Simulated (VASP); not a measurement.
Input of a VASP 6.6.1 run:

The input INCAR:

```
PREC = Accurate
ENCUT = 520
EDIFF = 1E-6
ISMEAR = 0
SIGMA = 0.03
LREAL = Auto
LASPH = True
NELM = 120
ALGO = Normal
ISIF = 2
LWAVE = False
LCHARG = True
GGA = RP
LELF = True
LVHAR = True
NBANDS = 376
GGA_COMPAT = False
NELMDL = -8
NCORE = 4
```

KPOINTS

```
Automatic mesh
0
Gamma
  1 1 1
```

The input POSCAR:

```
Zn36H4CO37
1.0
    9.7500000000      0.0000000000      0.0000000000
    0.0000000000     10.4140000000      0.0000000000
    0.0000000000      0.0000000000     22.0673593120
Zn O C H
36 37 1 4
Direct
    0.1666666700      0.0000000000      0.1132895000
    0.0000000000      0.2500000000      0.1558045100
   -0.0010317700      0.0015488800      0.2426650300
    0.1662169300      0.2540662800      0.2820821200
    0.1599889700      0.0021721500      0.3713394300
    0.0000751900      0.2709462800      0.3983803400
    0.1666666700      0.5000000000      0.1132895000
    0.0000000000      0.7500000000      0.1558045100
   -0.0004743500      0.5042072300      0.2425890700
    0.1691868800      0.7529684300      0.2841212800
    0.1644164200      0.5047883800      0.3730335100
    0.0028626700      0.7693372400      0.4006956200
    0.5000000000      0.0000000000      0.1132895000
    0.3333333300      0.2500000000      0.1558045100
    0.3333385700      0.0031157000      0.2419450000
    0.5004568300      0.2540442700      0.2820601100
    0.5067487300      0.0020762300      0.3712542700
    0.3333620400      0.2756865400      0.3975758700
    0.5000000000      0.5000000000      0.1132895000
    0.3333333300      0.7500000000      0.1558045100
    0.3333430600      0.5030088800      0.2425831700
    0.4975489200      0.7529231900      0.2840847300
    0.5022876000      0.5048487500      0.3730608300
    0.3332873700      0.7348942700      0.4192125000
    0.8333333300      0.0000000000      0.1132895000
    0.6666666700      0.2500000000      0.1558045100
    0.6677653400      0.0015582700      0.2426575800
    0.8333583700      0.2543177300      0.2824564100
    0.8333769300      0.0010775000      0.3754611500
    0.6665928600      0.2707852800      0.3983260000
    0.8333333300      0.5000000000      0.1132895000
    0.6666666700      0.7500000000      0.1558045100
    0.6671437700      0.5041778600      0.2425836100
    0.8332947700      0.7529304800      0.2836881800
    0.8332734400      0.5041172600      0.3749109300
    0.6634938000      0.7694465200      0.4008499000
    0.1666666700      0.1885000000      0.1132895000
    0.0000000000      0.4385000000      0.1558045100
   -0.0002767800      0.1912589800      0.2429580000
    0.1662549400      0.4434886800      0.2842041300
    0.1678588900      0.1922498100      0.3704318000
    0.0002958900      0.4465976600      0.4131427400
    0.1666666700      0.6885000000      0.1132895000
    0.0000000000      0.9385000000      0.1558045100
    0.0006459800      0.6936719400      0.2434286800
    0.1674129600      0.9440762700      0.2845548000
    0.1690208900      0.6947525100      0.3702675200
    0.0005598700      0.9465357800      0.4144575300
    0.5000000000      0.1885000000      0.1132895000
    0.3333333300      0.4385000000      0.1558045100
    0.3333199400      0.1922864800      0.2429361200
    0.5004175100      0.4434741600      0.2841924800
    0.4987772100      0.1921450700      0.3703710400
    0.3332862300      0.4513812900      0.4119588900
    0.5000000000      0.6885000000      0.1132895000
    0.3333333300      0.9385000000      0.1558045100
    0.3333269100      0.6921571100      0.2423807800
    0.4993040200      0.9440184500      0.2844959200
    0.4977350300      0.6947493600      0.3701630000
    0.3334208800      0.9449238400      0.4099006200
    0.8333333300      0.1885000000      0.1132895000
    0.6666666700      0.4385000000      0.1558045100
    0.6669896300      0.1912602900      0.2429527600
    0.8333383700      0.4442794600      0.2849755100
    0.8334037500      0.1916305700      0.3702907300
    0.6664010600      0.4464088700      0.4131722000
    0.8333333300      0.6885000000      0.1132895000
    0.6666666700      0.9385000000      0.1558045100
    0.6660610000      0.6936314300      0.2433884300
    0.8333623600      0.9433455400      0.2856062800
    0.8331779200      0.6945095000      0.3720584600
    0.6661533900      0.9466785000      0.4144480300
    0.3358079100      0.7759806300      0.5011814900
    0.3366712100      0.6857800000      0.5488101000
    0.3388919500      0.7375985600      0.5924927100
    0.2447105900      0.6234505300      0.5488086100
    0.4272411300      0.6217987400      0.5474417100
    0.3338378900      0.9444303400      0.4543870200
```

Potentials or basis: VASP PAW PBE potentials, release 64 (Zn, O, C, H).

Launch:

```sh
$ cat potpaw_PBE.64/Zn/POTCAR potpaw_PBE.64/O/POTCAR potpaw_PBE.64/C/POTCAR potpaw_PBE.64/H/POTCAR > POTCAR
$ mpirun -np 4 vasp_gam > vasp.out
```

Problem. Predict the largest force.

Solution. 1.312 eV/Å.

Forces on the atoms (eV/Å):
```
Zn  -0.013  1.080  0.729
Zn  -0.004 -0.816 -0.748
Zn   0.000 -0.020 -0.054
Zn  -0.001 -0.008  0.054
Zn   0.012  0.009  0.079
Zn  -0.004 -0.094  0.294
Zn   0.005  1.087  0.735
Zn   0.012 -0.856 -0.691
Zn  -0.005 -0.018 -0.060
Zn  -0.011  0.003  0.025
Zn  -0.005 -0.024  0.051
Zn  -0.022 -0.096  0.289
Zn   0.013  1.079  0.729
Zn   0.000 -0.794 -0.783
Zn   0.001 -0.015 -0.060
Zn   0.002 -0.005  0.053
Zn  -0.011  0.009  0.078
Zn   0.004 -0.082  0.276
Zn  -0.005  1.087  0.735
Zn   0.000 -0.849 -0.772
Zn   0.002 -0.020 -0.056
Zn   0.010  0.002  0.024
Zn   0.009 -0.028  0.054
Zn  -0.005 -0.079  0.073
Zn   0.000  1.083  0.734
Zn   0.004 -0.815 -0.748
Zn  -0.001 -0.019 -0.055
Zn   0.000  0.002  0.051
Zn   0.000 -0.003  0.074
Zn   0.001 -0.094  0.295
Zn   0.000  1.076  0.729
Zn  -0.012 -0.855 -0.693
Zn   0.002 -0.019 -0.059
Zn   0.002 -0.007  0.052
Zn   0.001 -0.012  0.068
Zn   0.029 -0.096  0.288
O    0.003 -0.472 -0.143
O   -0.010  0.206 -0.622
O    0.000  0.007 -0.031
O    0.005  0.024  0.050
O    0.021 -0.069  0.048
O   -0.015  0.147  0.369
O   -0.017 -0.459 -0.161
O   -0.001  0.216 -0.639
O    0.009  0.022 -0.025
O    0.013  0.009  0.028
O    0.029  0.009  0.006
O    0.000  0.143  0.390
O   -0.002 -0.473 -0.143
O    0.000  0.189 -0.666
O   -0.003  0.008 -0.028
O   -0.003  0.023  0.061
O   -0.019 -0.063  0.048
O    0.010  0.125  0.338
O    0.017 -0.460 -0.162
O    0.000  0.215 -0.687
O   -0.005  0.013 -0.036
O   -0.010  0.011  0.031
O   -0.036 -0.001  0.000
O   -0.007  0.020  0.203
O   -0.001 -0.469 -0.148
O    0.009  0.206 -0.628
O    0.001  0.005 -0.032
O   -0.001  0.026  0.066
O   -0.003 -0.057  0.035
O    0.007  0.142  0.366
O    0.000 -0.460 -0.138
O    0.001  0.218 -0.645
O   -0.008  0.022 -0.031
O    0.000  0.024  0.061
O   -0.004 -0.045  0.047
O    0.010  0.142  0.389
O    0.001  0.263  0.201
C   -0.006 -0.126  0.239
H    0.000 -0.006  0.074
H   -0.049 -0.048  0.039
H    0.052 -0.054  0.039
H   -0.001  0.036  0.042
```

Caveat: the k points lie up to 0.64 Å⁻¹ apart; there is no dipole correction, which matters where the two faces differ; the PAW data sets were made with another functional, which shifts forces and pressure a little.

The RPBE single point behind this (78 atoms in its input) took 13 min on 4 MPI ranks of Intel Xeon Platinum 8259CL (Skylake/Cascade Lake). The host was shared, so the time is rough.
